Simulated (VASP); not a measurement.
A run of VASP 6.6.1 is set up as follows.

The input INCAR:

```
SYSTEM = Tm3F
PREC = Accurate
ENCUT = 800
EDIFF = 1E-6
ISMEAR = 0
SIGMA = 0.1
LREAL = .False.
LASPH = .True.
NELM = 300
ALGO = All
ISIF = 2
LWAVE = .False.
LCHARG = .False.
GGA = PE
NBANDS = 46
GGA_COMPAT = .False.
LMAXMIX = 6
ISEARCH = 1
KPAR = 4
```

Contents of KPOINTS:

```
Automatic mesh
0
Gamma
  6 4 4
  0 0 0
```

The input POSCAR:

```
Tm3F
1.0
    3.3110882770      0.0000000000      0.0000000000
    0.0000000000      3.2817868776      0.0000000000
    0.0000000000      0.0000000000      8.7100787575
Tm F
3 1
Direct
    0.0000000000      0.0000000000      0.5000000000
    0.5000000000      0.5000000000      0.7907029193
    0.5000000000      0.5000000000      0.2092970807
    0.0000000000      0.0000000000      0.0000000000
```

Potentials or basis: VASP PAW PBE potentials, release 64 (Tm, F).

Launch:

```console
$ cat potpaw_PBE.64/Tm/POTCAR potpaw_PBE.64/F/POTCAR > POTCAR
$ mpirun -np 4 vasp_std > vasp.out
```

Question: Predict the largest force.

Answer: 0.538 eV/Å.

Question: Estimate the band gap on the k mesh.

Answer: Zero (bands 38 and 39 overlap by 0.08 eV).

Stress tensor (GPa, compression positive):
```
2.48 0.00 0.00
0.00 3.47 0.00
0.00 0.00 4.89
```

Caveat: the k points lie up to 0.48 Å⁻¹ apart; spin-orbit coupling is left out, which moves the levels of the heavy elements; the run has no spin polarisation; semilocal functionals describe open f shells poorly, which spoils levels, moments and volumes. Spin polarisation is off, so any magnetic state and its effect on volume and gap are missing.

Run time: the PBE single point behind this (4 atoms in its input) needed 14 min of wall time on 4 MPI ranks of Intel Xeon Platinum 8488C (Sapphire Rapids). The host was shared, so the time is rough.
